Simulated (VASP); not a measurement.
Input of a VASP 6.6.1 run:

The input INCAR:

```
  PREC = Accurate
  ENCUT = 520
  EDIFF = 1E-6
  ISMEAR = 0
  SIGMA = 0.1
  LREAL = False
  LASPH = True
  NELM = 100
  ALGO = Normal
  ISIF = 2
  LWAVE = False
  LCHARG = False
  GGA = PE
  NBANDS = 26
```

Contents of KPOINTS:

```
Automatic mesh
0
Gamma
  10 10 10
```

Contents of POSCAR:

```
LaO2F2
1.0
    1.9739519730     -6.7702257894      0.0000000000
    1.9739519730      6.7702257894      0.0000000000
    0.0000000000      0.0000000000      3.9303159037
La O F
1 2 2
Direct
    0.0000000000      0.0000000000      0.0000000000
    0.5514274795      0.4485725205      0.5000000000
    0.4485725205      0.5514274795      0.5000000000
    0.8460108070      0.1539891930      0.0000000000
    0.1539891930      0.8460108070      0.0000000000
```

Potentials or basis: VASP PAW PBE potentials, release 64 (La, O, F).

Command:

```console
$ cat potpaw_PBE.64/La/POTCAR potpaw_PBE.64/O/POTCAR potpaw_PBE.64/F/POTCAR > POTCAR
$ mpirun -np 1 vasp_std > vasp.out
```

Task: What does it give for the pressure?

Result: 0.1 GPa.

Task: Estimate the largest force.

Result: 0.366 eV/Å.

Task: Estimate the band gap on the k mesh.

Result: Zero (an odd number of electrons rules out a gap without spin polarisation).

Stress tensor (GPa, compression positive):
```
-0.20  0.00  0.00
 0.00  0.70  0.00
 0.00  0.00 -0.20
```

Caveat: spin-orbit coupling is left out, which moves the levels of the heavy elements; an odd number of electrons without spin polarisation forces a metal; a magnetic or distorted state may lie lower.

Cost: the PBE single point behind this (5 atoms in its input) took 11 min (wall time) on one MPI rank of Intel Xeon 6975P-C (Granite Rapids). The host was shared with other jobs, which can slow a run.
